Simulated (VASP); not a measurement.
# WSe2 in VASP: single point with PBEsol

Aim: the single point of WSe2 with PBEsol.

All numbers are computed with VASP 6.6.1; they aren't measurements. Logs are shortened: lines on timing, memory, paths and dates and some standing lists are left out, and cuts for length are marked.

### Step 1. The cell of the first run

The cell holds a slab with vacuum, 3 atoms: a = 3.266 Å, b = 3.266 Å, c = 24.760 Å, α = 90.00°, β = 90.00°, γ = 120.00°.

### Step 2. Single point, PBEsol

INCAR

```
SYSTEM = WSe2
PREC = Accurate
ENCUT = 400
EDIFF = 1E-6
ISMEAR = 0
SIGMA = 0.04
LREAL = .False.
LASPH = .True.
NELM = 120
ALGO = Normal
ISIF = 2
LWAVE = .False.
LCHARG = .True.
LDIPOL = .True.
IDIPOL = 3
DIPOL = 0.5 0.5 0.370
GGA = PS
LELF = .True.
LVHAR = .True.
LVACPOTAV = .True.
NBANDS = 20
GGA_COMPAT = .False.
NELMDL = -8
```

KPOINTS

```
regular mesh
0
Gamma
  12 12 1
  0 0 0
```

POSCAR

```
WSe2
1.0
    3.2658176668      0.0000000000      0.0000000000
   -1.6329088334      2.8282810636      0.0000000000
    0.0000000000      0.0000000000     24.7600000000
Se W
2 1
Direct
    0.6666666667      0.3333333333      0.3021156429
    0.6666666667      0.3333333333      0.4375364362
    0.3333333333      0.6666666667      0.3698342217
```

Potentials or basis: VASP PAW PBE potentials, release 64 (Se, W_sv).

Launch:

```sh
$ cat potpaw_PBE.64/Se/POTCAR potpaw_PBE.64/W_sv/POTCAR > POTCAR
$ mpirun -np 1 vasp_std > vasp.out
```

OUTCAR:

```text
SYSTEM = WSe2
   PREC = Accurate
   ENCUT = 400
   EDIFF = 1E-6
   ISMEAR = 0
   LREAL = .False.
   LASPH = .True.
   NELM = 120
   ISIF = 2
   GGA = PS
   NELMDL = -8

 ion  position               nearest neighbor table
   1  0.667  0.333  0.302-   3 2.52   3 2.52   3 2.52
   2  0.667  0.333  0.438-   3 2.52   3 2.52   3 2.52
   3  0.333  0.667  0.370-   2 2.52   2 2.52   2 2.52   1 2.52   1 2.52   1 2.52

  LATTYP: Found a hexagonal cell.
 ALAT       =     3.2658176668
 C/A-ratio  =     7.5815622690

  Lattice vectors:

 A1 = (   3.2658176668,   0.0000000000,   0.0000000000)
 A2 = (  -1.6329088334,   2.8282810636,   0.0000000000)
 A3 = (   0.0000000000,   0.0000000000,  24.7600000000)

Analysis of symmetry for initial positions (statically):
=====================================================================
 Subroutine PRICEL returns:
 Original cell was already a primitive cell.

 Routine SETGRP: Setting up the symmetry group for a
 hexagonal supercell.

 Subroutine GETGRP returns: Found  6 space group operations
 (whereof  6 operations were pure point group operations)
 out of a pool of 24 trial point group operations.

The static configuration has the point symmetry C_3v.

Analysis of symmetry for dynamics (positions and initial velocities):
=====================================================================
 Subroutine PRICEL returns:
 Original cell was already a primitive cell.

 Routine SETGRP: Setting up the symmetry group for a
 hexagonal supercell.

 Subroutine GETGRP returns: Found  6 space group operations
 (whereof  6 operations were pure point group operations)
 out of a pool of 24 trial point group operations.

The dynamic configuration has the point symmetry C_3v.

 Subroutine INISYM returns: Found  6 space group operations
 (whereof  6 operations are pure point group operations),
 and found     1 'primitive' translations

----------------------------------------------------------------------------------------

                                     Primitive cell

  volume of cell :     228.6995

  direct lattice vectors                    reciprocal lattice vectors
     3.265817667  0.000000000  0.000000000     0.306202030  0.176785825  0.000000000
    -1.632908833  2.828281064  0.000000000     0.000000000  0.353571649  0.000000000
     0.000000000  0.000000000 24.760000000     0.000000000  0.000000000  0.040387722

  length of vectors
     3.265817667  3.265817667 24.760000000     0.353571649  0.353571649  0.040387722

  position of ions in fractional coordinates (direct lattice)
     0.666666667  0.333333333  0.302115643
     0.666666667  0.333333333  0.437536436
     0.333333333  0.666666667  0.369834222

  ion indices of the primitive-cell ions
   primitive index   ion index
                 1           1
                 2           2
                 3           3

----------------------------------------------------------------------------------------

 KPOINTS: regular mesh

Automatic generation of k-mesh.
 Grid dimensions read from file:
 generate k-points for:   12   12    1

 Generating k-lattice:

  Cartesian coordinates                     Fractional coordinates (reciprocal lattice)
     0.025516836  0.014732152  0.000000000     0.083333333  0.000000000  0.000000000
     0.000000000  0.029464304  0.000000000     0.000000000  0.083333333  0.000000000
     0.000000000  0.000000000  0.040387722     0.000000000  0.000000000  1.000000000

  Length of vectors
     0.029464304  0.029464304  0.040387722

  Shift w.r.t. Gamma in fractional coordinates (k-lattice)
     0.000000000  0.000000000  0.000000000

 Subroutine IBZKPT returns following result:
 ===========================================

 Found     19 irreducible k-points:

 Following reciprocal coordinates:
            Coordinates               Weight
  0.000000  0.000000  0.000000      1.000000
  0.083333  0.000000  0.000000      6.000000
  0.166667  0.000000  0.000000      6.000000
  0.250000 -0.000000  0.000000      6.000000
  0.333333  0.000000  0.000000      6.000000
  0.416667  0.000000  0.000000      6.000000
[... 11 lines left out ...]
  0.333333  0.250000  0.000000     12.000000
  0.333333  0.333333  0.000000      2.000000
   k-points           NKPTS =     19   k-points in BZ     NKDIM =     19   number of bands    NBANDS=     20
   number of dos      NEDOS =    301   number of ions     NIONS =      3
   total plane-waves  NPLWV =  93312
   dimension x,y,z NGX =    24 NGY =   24 NGZ =  162
   dimension x,y,z NGXF=    48 NGYF=   48 NGZF=  324
   ions per type =               2   1
   NGX,Y,Z   is equivalent  to a cutoff of  12.22, 12.22, 10.88 a.u.
   NGXF,Y,Z  is equivalent  to a cutoff of  24.43, 24.43, 21.75 a.u.
 SYSTEM =  WSe2
   PREC   = accura    normal or accurate (medium, high low for compatibility)
   ISTART =      0    job   : 0-new  1-cont  2-samecut
   ICHARG =      2    charge: 1-file 2-atom 10-const
   ISPIN  =      1    spin polarized calculation?
   LNONCOLLINEAR =      F non collinear calculations
   LSORBIT =      F    spin-orbit coupling
   LASPH  =      T    aspherical Exc in radial PAW
   ENCUT  =  400.0 eV  29.40 Ry    5.42 a.u.   5.33  5.33 40.38*2*pi/ulx,y,z
   NELM   =    120;   NELMIN=  2; NELMDL= -8     # of ELM steps
   EDIFF  = 0.1E-05   stopping-criterion for ELM
   LREAL  =      F    real-space projection
   EDIFFG = 0.1E-04   stopping-criterion for IOM
   NSW    =      0    number of steps for IOM
   IBRION =     -1    ionic relax: 0-MD 1-quasi-New 2-CG
   NFREE  =      0    steps in history (QN), initial steepest desc. (CG)
   ISIF   =      2    stress and relaxation
   ISYM   =      2    0-nonsym 1-usesym 2-fastsym
   POTIM  = 0.5000    time-step for ionic-motion
   TEBEG  =    0.0;   TEEND  =   0.0 temperature during run
   PSTRESS=    0.0 pullay stress
   NELECT =      26.0000    total number of electrons
   NUPDOWN=      -1.0000    fix difference up-down
   EMIN   =  10.00;   EMAX   =-10.00  energy-range for DOS
   EFERMI =   0.00;   METHOD = LEGACY
   ISMEAR =     0;   SIGMA  =   0.04  broadening in eV -4-tet -1-fermi 0-gaus
   EFERMI_NEDOS =   21; number of points for ismear=-14 and -15
   IALGO  =     38    algorithm
   IMIX   =      4    mixing-type and parameters
     AMIX     =   0.40;   BMIX     =  1.00
     AMIX_MAG =   1.60;   BMIX_MAG =  1.00
  volume/ion in A,a.u.               =      76.23       514.45
  Fermi-wavevector in a.u.,A,eV,Ry     =   0.793069  1.498683  8.557496  0.628958
  Thomas-Fermi vector in A             =   1.898932
   LORBIT       =      0    0 simple, 1 ext, 2 COOP (PROOUT), +10 PAW based schemes
   GGA     = PS    functional components
   LHFCALC =     F    Hartree Fock is set to
   AEXX    =    0.0000 exact exchange contribution
   IVDW    =     0    specifies the selected vdW correction
   LEPSILON=     F    determine dielectric tensor
   LRPA    =     F    only Hartree local field effects (RPA)
 non-spin polarized calculation
 Gauss-broadening in eV      SIGMA  =   0.04
  energy-cutoff  :      400.00
  volume of cell :      228.70
 maximum number of plane-waves:      4221
 NGX is ok and might be reduce to    24
   NGX = 11   NGY = 11   NGZ = 81

 dipolmoment           0.000000      0.000000     -0.000001 electrons x Angstroem

 number of electron      25.9999999 magnetization

 dipolmoment           0.000000      0.000000      0.000020 electrons x Angstroem

 Free energy of the ion-electron system (eV)
  ---------------------------------------------------
  ext. energy  EPLUGINS =         0.00000000
  ---------------------------------------------------
  free energy    TOTEN  =       -23.23386776 eV

  energy without entropy =      -23.23386776  energy(sigma->0) =      -23.23386776

 E-fermi :  -2.0306     XC(G=0):  -3.2831

 val. band max:       -2.2180350129   @ k =   0.3333   0.3333   0.0000
 cond. band min:      -0.5447977208   @ k =   0.1667   0.1667   0.0000
 fundamental gap:      1.6732372922
 Fermi energy:        -2.0305749640

 k-point     1 :       0.0000    0.0000    0.0000
  band No.  band energies     occupation
      1     -76.1620      2.00000
      2     -40.4295      2.00000
      3     -40.2735      2.00000
      4     -40.2735      2.00000
      5     -17.1272      2.00000
      6     -15.8347      2.00000
[... 12 lines left out ...]
     19       2.6162      0.00000
     20       2.9651      0.00000

 k-point     2 :       0.0833    0.0000    0.0000
  band No.  band energies     occupation
      1     -76.1613      2.00000
      2     -40.4262      2.00000
      3     -40.2908      2.00000
      4     -40.2775      2.00000
      5     -17.0183      2.00000
      6     -15.7798      2.00000
[... 12 lines left out ...]
     19       2.7569      0.00000
     20       3.1717      0.00000

 k-point     3 :       0.1667    0.0000    0.0000
  band No.  band energies     occupation
      1     -76.1591      2.00000
      2     -40.4171      2.00000
      3     -40.3378      2.00000
      4     -40.2885      2.00000
      5     -16.7059      2.00000
      6     -15.6226      2.00000
[... 12 lines left out ...]
     19       3.1546      0.00000
     20       3.6029      0.00000

 k-point     4 :       0.2500   -0.0000    0.0000
  band No.  band energies     occupation
      1     -76.1562      2.00000
      2     -40.4047      2.00000
      3     -40.4013      2.00000
      4     -40.3035      2.00000
      5     -16.2345      2.00000
      6     -15.3877      2.00000
[... 314 lines left out ...]
 k-point    18 :       0.3333    0.2500    0.0000
  band No.  band energies     occupation
      1     -76.1494      2.00000
      2     -40.4827      2.00000
      3     -40.4065      2.00000
      4     -40.3754      2.00000
      5     -14.8034      2.00000
      6     -14.6822      2.00000
[... 12 lines left out ...]
     19       4.9464      0.00000
     20       6.2484      0.00000

 k-point    19 :       0.3333    0.3333    0.0000
  band No.  band energies     occupation
      1     -76.1490      2.00000
      2     -40.4629      2.00000
      3     -40.4369      2.00000
      4     -40.3737      2.00000
      5     -14.7085      2.00000
      6     -14.6313      2.00000
[... 12 lines left out ...]
     19       4.3235      0.00000
     20       6.4894      0.00000

------------------------ aborting loop because EDIFF is reached ----------------------------------------

  FORCE on cell =-STRESS in cart. coord.  units (eV):
  Direction    XX          YY          ZZ          XY          YZ          ZX
  --------------------------------------------------------------------------------------
  -------------------------------------------------------------------------------------
  Total        0.1950063      0.1950063      0.0530536      0.0000000     -0.0000000      0.0000000
  in kB        1.3661362      1.3661362      0.3716722      0.0000000     -0.0000000      0.0000000
  external PRESSURE =       1.0346482 kB  Pullay stress =       0.0000000 kB

 VOLUME and BASIS-vectors are now :
 -----------------------------------------------------------------------------
  energy-cutoff  :      400.00
  volume of cell :      228.70
      direct lattice vectors                 reciprocal lattice vectors
     3.265817667  0.000000000  0.000000000     0.306202030  0.176785825  0.000000000
    -1.632908833  2.828281064  0.000000000     0.000000000  0.353571649  0.000000000
     0.000000000  0.000000000 24.760000000     0.000000000  0.000000000  0.040387722

 POSITION                                       TOTAL-FORCE (eV/Angst)
 -----------------------------------------------------------------------------------
      1.63291      0.94276      7.48038        -0.000000      0.000000     -0.021154
      1.63291      0.94276     10.83340        -0.000000      0.000000      0.026850
     -0.00000      1.88552      9.15710         0.000000      0.000000     -0.005695
 -----------------------------------------------------------------------------------
    total drift:                                0.000000     -0.000000     -0.000114

  FREE ENERGIE OF THE ION-ELECTRON SYSTEM (eV)
  ---------------------------------------------------
  free  energy   TOTEN  =       -23.2338677580 eV

  energy  without entropy=      -23.2338677580  energy(sigma->0) =      -23.23386776

 vacuum level on the upper side and lower side of the slab         2.914         2.914
```

Wall time 1.9 min (1 thread of Intel Xeon 8481C, shared host); peak memory 0.3 GiB.

What came out:

```yaml
Free_energy: -23.2339 eV
Largest_force: 0.027 eV/Å
Band_gap_on_the_k_mesh: 1.67 eV (least direct gap 1.71 eV)
```

Forces in eV/Å, atoms in the order of the input:
```
Se   0.000  0.000 -0.021
Se   0.000  0.000  0.027
W    0.000  0.000 -0.006
```

Levels at points of the mesh, in eV from the valence-band top:
```csv
k point,band 10,band 11,band 12,band 13,band 14,band 15,band 16,band 17
"(0.00, 0.00, 0.00)",-2.27,-1.16,-1.16,-0.44,3.07,3.07,3.26,3.26
"(0.50, 0.00, 0.00)",-2.99,-2.20,-1.03,-0.83,2.55,2.86,3.76,4.46
```

Caveat: the PAW data sets were made with another functional, which shifts forces and pressure a little; spin-orbit coupling is left out, which moves the levels of the heavy elements.
